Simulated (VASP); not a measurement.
Set up this calculation in VASP 6.6.1, as the native input.

- Task: single point
- Functional: PBEsol
- Potentials or basis: VASP PAW PBE potentials, release 64 (Pt, S)
- Cutoff: 500 eV
- k mesh: 6 × 6 × 4
- Occupations: gaussian, width 0.05 eV
- Spin: collinear spin
- Starting moments: [2.0, 0.0, 0.0] μB
- Fixed moment: 2 μB
- Dipole correction: no
- Further INCAR settings: ALGO = Normal; EDIFF = 1e-06; NBANDS = 22

The structure of PtS2 lies in POSCAR:

```
PtS2
1.0
    3.5431995400      0.0000000000      0.0000000000
   -1.7715997700      3.0685008100      0.0000000000
    0.0000000000      0.0000000000      5.0388000900
Pt S
1 2
Direct
    0.0000000000      0.0000000000      0.0000000000
    0.3333333333      0.6666666667      0.2500000000
    0.6666666667      0.3333333333      0.7500000000
```

The input as run:

INCAR

```
PREC = Accurate
ENCUT = 500
EDIFF = 1E-6
ISMEAR = 0
SIGMA = 0.05
LREAL = F
LASPH = T
NELM = 200
ALGO = Normal
ISIF = 2
LWAVE = F
LCHARG = F
ISPIN = 2
MAGMOM = 2 0 0
LORBIT = 11
NUPDOWN = 2.0
LMAXMIX = 4
GGA = PS
NBANDS = 22
GGA_COMPAT = F
```

KPOINTS

```
Automatic mesh
0
Gamma
  6 6 4
```

Potentials or basis: VASP PAW PBE potentials, release 64 (Pt, S).

Command:

```bash
$ cat potpaw_PBE.64/Pt/POTCAR potpaw_PBE.64/S/POTCAR > POTCAR
$ mpirun -np 1 vasp_std > vasp.out
```

It gave:

```
Pressure                                              : 2.9 GPa
Largest force                                         : 0.693 eV/Å
Net moment                                            : 2.00 μB per cell
Site moments                                          : Pt +0.67; S +0.42 μB
Valence electrons inside the program's atomic spheres : Pt 9.43; S 3.57
```

Caveat: the PAW data sets were made with another functional, which shifts forces and pressure a little; the total moment is fixed, so each spin has its own Fermi level and the state may be an excited one.

Run time: 52 s on 1 thread of Intel Xeon 8481C, with other jobs on the host, peak memory 0.22 GiB.
